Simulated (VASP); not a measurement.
The system is Si2Sn.

```
Si Sn
1.0
     4.33520    0.00000    0.00000
     0.00000    4.33520    0.00000
     0.00000    0.00000    2.85584
Si Sn
2 1
Direct
  0.00000 0.50000 0.50000
  0.50000 0.00000 0.50000
  0.00000 0.00000 0.00000
```

The cell was generated, and may not be a known phase.

| Quantity | Value |
| --- | --- |
| Program | VASP 6.6.1 |
| Task | relaxation of cell and atoms |
| Functional | PBE |
| Potentials or basis | VASP PAW PBE potentials, release 64 (Si, Sn_d) |
| Cutoff | 500 eV |
| k mesh | 5 × 5 × 7 |
| Occupations | gaussian, width 0.2 eV |
| Spin | no spin polarisation |

At the start: pressure 31.6 GPa; volume 17.89 Å³/atom.

**Question.** How do energy, volume and symmetry change on relaxing?

**Answer.** Over 11 steps the energy falls by 986.4 meV/atom and the volume is 20.39 Å³/atom (+14.0 %); space group P4/mmm (No. 123, to 0.1 Å) before and after.

Step by step:
```tsv
step	energy change (eV)	largest force (eV/Å)	pressure (GPa)	volume (Å³)
1	0.0000	0.0000	31.62	53.67
2	-1.1923	0.0000	-6.37	85.96
3	-1.4787	0.0000	-0.12	72.59
4	-1.4791	0.0000	-0.58	73.21
5	-1.5861	0.0000	-1.07	73.02
6	-1.7692	0.0000	-1.58	72.46
7	-2.2444	0.0000	-2.48	70.55
8	-2.8789	0.0000	-1.10	64.05
9	-2.9518	0.0000	-0.57	61.85
10	-2.6617	0.0000	5.89	56.95
11	-2.9591	0.0000	0.01	61.18
```

Final structure:
```cif
data_structure
_symmetry_space_group_name_H-M 'P 1'
_symmetry_Int_Tables_number 1
_cell_length_a 3.6076
_cell_length_b 3.6076
_cell_length_c 4.7006
_cell_angle_alpha 90.000
_cell_angle_beta 90.000
_cell_angle_gamma 90.000
_cell_volume 61.18
loop_
_atom_site_label
_atom_site_type_symbol
_atom_site_fract_x
_atom_site_fract_y
_atom_site_fract_z
_atom_site_occupancy
Si1 Si 0.00000 0.50000 0.50000 1
Si2 Si 0.50000 0.00000 0.50000 1
Sn1 Sn 0.00000 0.00000 0.00000 1
```

Caveat: a cell axis changed by over 15 % at a fixed basis, so the end point is rough.

Cost: the PBE cell relaxation behind this (3 atoms in its input) took 96 s on one MPI rank of Intel Xeon 8481C. The command was `mpirun -np 1 vasp_std > vasp.out`. The host was shared with other jobs, which can slow a run.
